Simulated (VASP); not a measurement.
# Sc3Cu (I4/mmm) in VASP: a series of runs, part 2 of 2

VASP 6.6.1. The steps go on from the part before.

## Step 3: Single point, PBE

This run uses another cell than the first one, of 20.79 Å³/atom.

Contents of INCAR:

```
SYSTEM = Sc3Cu
  ALGO = Fast
  EDIFF = 1E-6
  ENCUT = 520
  GGA = PE
  ISIF = 2
  ISMEAR = 0
  LASPH = .TRUE.
  LCHARG = .TRUE.
  LELF = .TRUE.
  LREAL = .FALSE.
  LVHAR = .TRUE.
  LWAVE = .FALSE.
  NBANDS = 30
  NELM = 60
  PREC = Accurate
  SIGMA = 0.1
```

Contents of KPOINTS:

```
k-points
0
G
  6 6 6
  0 0 0
```

Contents of POSCAR:

```
Sc3Cu
1.0
   -2.0691323400      2.0691323400      4.8558154235
    2.0691323400     -2.0691323400      4.8558154235
    2.0691323400      2.0691323400     -4.8558154235
Sc Cu
3 1
Direct
    0.5000000000      0.5000000000      0.0000000000
    0.2500000000      0.7500000000      0.5000000000
    0.7500000000      0.2500000000      0.5000000000
    0.0000000000      0.0000000000      0.0000000000
```

Potentials or basis: VASP PAW PBE potentials, release 64 (Sc_sv, Cu).

Run with:

```bash
$ cat potpaw_PBE.64/Sc_sv/POTCAR potpaw_PBE.64/Cu/POTCAR > POTCAR
$ mpirun -np 1 vasp_std > vasp.out
```

OUTCAR:

```text
SYSTEM = Sc3Cu
   EDIFF = 1E-6
   ENCUT = 520
   GGA = PE
   ISIF = 2
   ISMEAR = 0
   LASPH = .TRUE.
   LREAL = .FALSE.
   NELM = 60
   PREC = Accurate

 ion  position               nearest neighbor table
   1  0.500  0.500  0.000-   4 2.93   4 2.93   4 2.93   4 2.93   3 3.19   2 3.19   3 3.19   2 3.19
                             2 3.19   2 3.19   3 3.19   3 3.19
   2  0.250  0.750  0.500-   3 2.93   3 2.93   3 2.93   3 2.93   1 3.19   1 3.19   1 3.19   1 3.19

   3  0.750  0.250  0.500-   2 2.93   2 2.93   2 2.93   2 2.93   1 3.19   1 3.19   1 3.19   1 3.19

   4  0.000  0.000  0.000-   1 2.93   1 2.93   1 2.93   1 2.93

  LATTYP: Found a body centered tetragonal cell.
 ALAT       =     4.1382646800
 C/A-ratio  =     2.3467882308

  Lattice vectors:

 A1 = (  -2.0691323400,   2.0691323400,   4.8558154235)
 A2 = (   2.0691323400,  -2.0691323400,   4.8558154235)
 A3 = (   2.0691323400,   2.0691323400,  -4.8558154235)

Analysis of symmetry for initial positions (statically):
=====================================================================
 Subroutine PRICEL returns:
 Original cell was already a primitive cell.

 Routine SETGRP: Setting up the symmetry group for a
 body centered tetragonal supercell.

 Subroutine GETGRP returns: Found 16 space group operations
 (whereof 16 operations were pure point group operations)
 out of a pool of 16 trial point group operations.

The static configuration has the point symmetry D_4h.

Analysis of symmetry for dynamics (positions and initial velocities):
=====================================================================
 Subroutine PRICEL returns:
 Original cell was already a primitive cell.

 Routine SETGRP: Setting up the symmetry group for a
 body centered tetragonal supercell.

 Subroutine GETGRP returns: Found 16 space group operations
 (whereof 16 operations were pure point group operations)
 out of a pool of 16 trial point group operations.

The dynamic configuration has the point symmetry D_4h.

 Subroutine INISYM returns: Found 16 space group operations
 (whereof 16 operations are pure point group operations),
 and found     1 'primitive' translations

----------------------------------------------------------------------------------------

                                     Primitive cell

  volume of cell :      83.1570

  direct lattice vectors                    reciprocal lattice vectors
    -2.069132340  2.069132340  4.855815424     0.000000000  0.241647182  0.102969317
     2.069132340 -2.069132340  4.855815424     0.241647182  0.000000000  0.102969317
     2.069132340  2.069132340 -4.855815424     0.241647182  0.241647182  0.000000000

  length of vectors
     5.669352759  5.669352759  5.669352759     0.262670975  0.262670975  0.341740723

  position of ions in fractional coordinates (direct lattice)
     0.500000000  0.500000000  0.000000000
     0.250000000  0.750000000  0.500000000
     0.750000000  0.250000000  0.500000000
     0.000000000  0.000000000  0.000000000

  ion indices of the primitive-cell ions
   primitive index   ion index
                 1           1
                 2           2
                 3           3
                 4           4

[... 25 lines left out ...]

 Following reciprocal coordinates:
            Coordinates               Weight
  0.000000  0.000000  0.000000      1.000000
  0.166667  0.000000 -0.000000      8.000000
  0.333333  0.000000 -0.000000      8.000000
  0.500000  0.000000 -0.000000      4.000000
  0.166667  0.166667 -0.000000      8.000000
  0.333333  0.166667 -0.000000     16.000000
[... 16 lines left out ...]
 -0.333333 -0.333333  0.166667      8.000000
 -0.166667 -0.333333  0.166667      8.000000
 [... further k-points ...]
   k-points           NKPTS =     30   k-points in BZ     NKDIM =     30   number of bands    NBANDS=     30
   number of dos      NEDOS =    301   number of ions     NIONS =      4
   total plane-waves  NPLWV =  74088
   dimension x,y,z NGX =    42 NGY =   42 NGZ =   42
   dimension x,y,z NGXF=    84 NGYF=   84 NGZF=   84
   ions per type =               3   1
   NGX,Y,Z   is equivalent  to a cutoff of  12.32, 12.32, 12.32 a.u.
   NGXF,Y,Z  is equivalent  to a cutoff of  24.63, 24.63, 24.63 a.u.
 SYSTEM =  Sc3Cu
   PREC   = accura    normal or accurate (medium, high low for compatibility)
   ISTART =      0    job   : 0-new  1-cont  2-samecut
   ICHARG =      2    charge: 1-file 2-atom 10-const
   ISPIN  =      1    spin polarized calculation?
   LNONCOLLINEAR =      F non collinear calculations
   LSORBIT =      F    spin-orbit coupling
   LASPH  =      T    aspherical Exc in radial PAW
   ENCUT  =  520.0 eV  38.22 Ry    6.18 a.u.  10.54 10.54 10.54*2*pi/ulx,y,z
   NELM   =     60;   NELMIN=  2; NELMDL= -5     # of ELM steps
   EDIFF  = 0.1E-05   stopping-criterion for ELM
   LREAL  =      F    real-space projection
   EDIFFG = 0.1E-04   stopping-criterion for IOM
   NSW    =      0    number of steps for IOM
   IBRION =     -1    ionic relax: 0-MD 1-quasi-New 2-CG
   NFREE  =      0    steps in history (QN), initial steepest desc. (CG)
   ISIF   =      2    stress and relaxation
   ISYM   =      2    0-nonsym 1-usesym 2-fastsym
   POTIM  = 0.5000    time-step for ionic-motion
   TEBEG  =    0.0;   TEEND  =   0.0 temperature during run
   PSTRESS=    0.0 pullay stress
   NELECT =      44.0000    total number of electrons
   NUPDOWN=      -1.0000    fix difference up-down
   EMIN   =  10.00;   EMAX   =-10.00  energy-range for DOS
   EFERMI =   0.00;   METHOD = LEGACY
   ISMEAR =     0;   SIGMA  =   0.10  broadening in eV -4-tet -1-fermi 0-gaus
   EFERMI_NEDOS =   21; number of points for ismear=-14 and -15
   IALGO  =     68    algorithm
   IMIX   =      4    mixing-type and parameters
     AMIX     =   0.40;   BMIX     =  1.00
     AMIX_MAG =   1.60;   BMIX_MAG =  1.00
  volume/ion in A,a.u.               =      20.79       140.29
  Fermi-wavevector in a.u.,A,eV,Ry     =   1.324116  2.502217 23.854879  1.753284
  Thomas-Fermi vector in A             =   2.453675
   LORBIT       =      0    0 simple, 1 ext, 2 COOP (PROOUT), +10 PAW based schemes
   GGA     = PE    functional components
   LHFCALC =     F    Hartree Fock is set to
   AEXX    =    0.0000 exact exchange contribution
   IVDW    =     0    specifies the selected vdW correction
   LEPSILON=     F    determine dielectric tensor
   LRPA    =     F    only Hartree local field effects (RPA)
 non-spin polarized calculation
 RMM-DIIS sequential band-by-band and
 Gauss-broadening in eV      SIGMA  =   0.10
  energy-cutoff  :      520.00
  volume of cell :       83.16
 maximum number of plane-waves:      2262
   NGX = 21   NGY = 21   NGZ = 21

 number of electron      43.9999996 magnetization

 Free energy of the ion-electron system (eV)
  ---------------------------------------------------
  ext. energy  EPLUGINS =         0.00000000
  ---------------------------------------------------
  free energy    TOTEN  =       -22.17785503 eV

  energy without entropy =      -22.13997213  energy(sigma->0) =      -22.15891358

 E-fermi :   4.4330     XC(G=0): -10.4158

 val. band max:        4.4292154266   @ k =   0.3333   0.3333   0.0000
 cond. band min:       4.4365591767   @ k =   0.1667   0.1667   0.1667
 fundamental gap:      0.0073437501
 Fermi energy:         4.4330350832

 k-point     1 :       0.0000    0.0000    0.0000
  band No.  band energies     occupation
      1     -45.0782      2.00000
      2     -44.9382      2.00000
      3     -44.8068      2.00000
      4     -23.8034      2.00000
      5     -23.8034      2.00000
      6     -23.8015      2.00000
[... 781 lines left out ...]
     29       6.8422      0.00000
     30       7.8797      0.00000

 [... further k-points ...]

------------------------ aborting loop because EDIFF is reached ----------------------------------------

  FORCE on cell =-STRESS in cart. coord.  units (eV):
  Direction    XX          YY          ZZ          XY          YZ          ZX
  --------------------------------------------------------------------------------------
  -------------------------------------------------------------------------------------
  Total        0.0627394      0.0627394      0.2022279      0.0000000     -0.0000000     -0.0000000
  in kB        1.2087937      1.2087937      3.8963059      0.0000000     -0.0000000     -0.0000000
  external PRESSURE =       2.1046311 kB  Pullay stress =       0.0000000 kB

 VOLUME and BASIS-vectors are now :
 -----------------------------------------------------------------------------
  energy-cutoff  :      520.00
  volume of cell :       83.16
      direct lattice vectors                 reciprocal lattice vectors
    -2.069132340  2.069132340  4.855815424     0.000000000  0.241647182  0.102969317
     2.069132340 -2.069132340  4.855815424     0.241647182  0.000000000  0.102969317
     2.069132340  2.069132340 -4.855815424     0.241647182  0.241647182  0.000000000

 POSITION                                       TOTAL-FORCE (eV/Angst)
 -----------------------------------------------------------------------------------
      0.00000      0.00000      4.85582        -0.000000     -0.000000      0.000000
      2.06913     -0.00000      2.42791         0.000000      0.000000     -0.000000
     -0.00000      2.06913      2.42791        -0.000000      0.000000     -0.000000
      0.00000      0.00000      0.00000        -0.000000     -0.000000      0.000000
 -----------------------------------------------------------------------------------
    total drift:                               -0.000000     -0.000000      0.000000

  FREE ENERGIE OF THE ION-ELECTRON SYSTEM (eV)
  ---------------------------------------------------
  free  energy   TOTEN  =       -22.1778550304 eV

  energy  without entropy=      -22.1399721311  energy(sigma->0) =      -22.15891358
```

stdout:

```text
POSCAR found type information on POSCAR ScCu
 POSCAR found :  2 types and       4 ions
 scaLAPACK will be used
 LDA part: xc-table for (Slater+PW92), standard interpolation
 POSCAR, INCAR and KPOINTS ok, starting setup
 FFT: planning ... GRIDC
 FFT: planning ... GRID_SOFT
 FFT: planning ... GRID
 WAVECAR not read
 entering main loop
```

Run time: 94 s. Hardware: 1 thread of Intel Xeon 6975P-C (Granite Rapids), shared host; peak memory 0.28 GiB.

What came out:

- Free energy: -22.1779 eV
- Pressure: 0.2 GPa
- Band gap on the k mesh: zero (bands 22 and 23 overlap by 0.19 eV)

## Step 4: Relaxation of cell and atoms, PBE

Contents of INCAR:

```
SYSTEM = Sc3Cu
PREC = Accurate
ENCUT = 600
EDIFF = 1E-7
ISMEAR = 0
SIGMA = 0.1
LREAL = .FALSE.
LASPH = .TRUE.
NELM = 80
ALGO = Fast
ISIF = 3
LWAVE = .FALSE.
LCHARG = .FALSE.
GGA = PE
IBRION = 2
NSW = 90
EDIFFG = -0.04
```

Contents of KPOINTS:

```
Automatic mesh
0
G
  6 6 6
  0 0 0
```

Contents of POSCAR:

```
Sc3Cu
1.0
   -1.9955233230      1.9955233230      4.4575326176
    1.9955233230     -1.9955233230      4.4575326176
    1.9955233230      1.9955233230     -4.4575326176
Sc Cu
3 1
Direct
    0.5000000000      0.5000000000      0.0000000000
    0.2500000000      0.7500000000      0.5000000000
    0.7500000000      0.2500000000      0.5000000000
    0.0000000000      0.0000000000      0.0000000000
```

Run with:

```bash
$ cat potpaw_PBE.64/Sc_sv/POTCAR potpaw_PBE.64/Cu/POTCAR > POTCAR
$ mpirun -np 1 vasp_std > vasp.out
```

It took 8.5 min on 1 thread of Intel Xeon 6975P-C (Granite Rapids), shared host; peak memory 0.31 GiB.

The run converged. Its results:

* Free energy: -22.1758 eV
* Relaxed volume: 20.91 Å³/atom
* Relaxed cell: a = 5.687 Å, b = 5.687 Å, c = 5.687 Å, α = 137.29°, β = 137.29°, γ = 62.00°
* Space group after relaxing (to 0.1 Å): I4/mmm (No. 139)
* Energy gained by relaxing: 106.8 meV/atom
* Ionic steps: 8
* Pressure after relaxing: -0.2 GPa
* Band gap on the k mesh: zero (bands 22 and 23 overlap by 0.20 eV)

Stress tensor (GPa, compression positive):
```
-0.26  0.00  0.00
 0.00 -0.26  0.00
 0.00  0.00 -0.13
```

The path:
```
step  energy change (eV)  largest force (eV/Å)  pressure (GPa)  volume (Å³)
   1              0.0000                0.0000           12.18        71.00
   2             -0.3993                0.0000           -1.69        85.79
   3             -0.4134                0.0000            0.02        83.13
   4             -0.4133                0.0000           -0.12        83.38
   5             -0.4154                0.0000           -0.14        83.42
   6             -0.4212                0.0000           -0.16        83.52
   7             -0.4270                0.0000           -0.25        83.67
   8             -0.4271                0.0000           -0.22        83.65
```

Final structure:
```cif
data_structure
_symmetry_space_group_name_H-M 'P 1'
_symmetry_Int_Tables_number 1
_cell_length_a 5.6872
_cell_length_b 5.6872
_cell_length_c 5.6872
_cell_angle_alpha 137.286
_cell_angle_beta 137.286
_cell_angle_gamma 61.998
_cell_volume 83.65
loop_
_atom_site_label
_atom_site_type_symbol
_atom_site_fract_x
_atom_site_fract_y
_atom_site_fract_z
_atom_site_occupancy
Sc1 Sc 0.50000 0.50000 0.00000 1
Sc2 Sc 0.25000 0.75000 0.50000 1
Sc3 Sc 0.75000 0.25000 0.50000 1
Cu1 Cu 0.00000 0.00000 0.00000 1
```

Levels at points of the mesh, in eV from the Fermi level:
```tsv
k point	band 19	band 20	band 21	band 22	band 23	band 24	band 25	band 26
(0.00, 0.00, 0.00)	-1.39	-1.27	-0.11	0.18	0.18	0.57	1.04	1.28
(0.50, 0.00, 0.00)	-2.54	-1.30	-0.39	-0.36	0.18	0.52	1.40	1.58
(0.50, 0.50, 0.00)	-1.69	-0.94	-0.60	-0.48	0.05	0.50	0.51	1.08
(0.50, 0.50, 0.50)	-2.86	-1.57	-0.08	0.14	0.14	0.35	0.91	2.45
```

Caveat: the volume moved by over 15 % at a fixed basis, so the end points are rough.

## Step 5: Overview

| task | cell | cutoff (eV) | gap on the mesh (eV) | pressure (GPa) |
| --- | --- | --- | --- | --- |
| single point | a = 5.276 Å, angles 135.6, 135.6, 64.7°, 4 atoms | 520 | none | 12.2 |
| single point | a = 5.669 Å, angles 137.2, 137.2, 62.1°, 4 atoms | 520 | none | 0.2 |
| relaxation of cell and atoms | relaxed from a = 5.276 Å, angles 135.6, 135.6, 64.7°, 4 atoms | 600 | none | -0.2 |

Alike in all rows: level PBE; potentials or basis VASP PAW PBE potentials, release 64 (Sc_sv, Cu); no spin polarisation; k mesh 6 × 6 × 6; smearing gaussian 0.1 eV.

Caveats: the cell stands under pressure (at least some runs); the volume moved by over 15 % at a fixed basis, so the end points are rough (at least some runs).

Absolute energies hang on the potentials; compare differences alone.
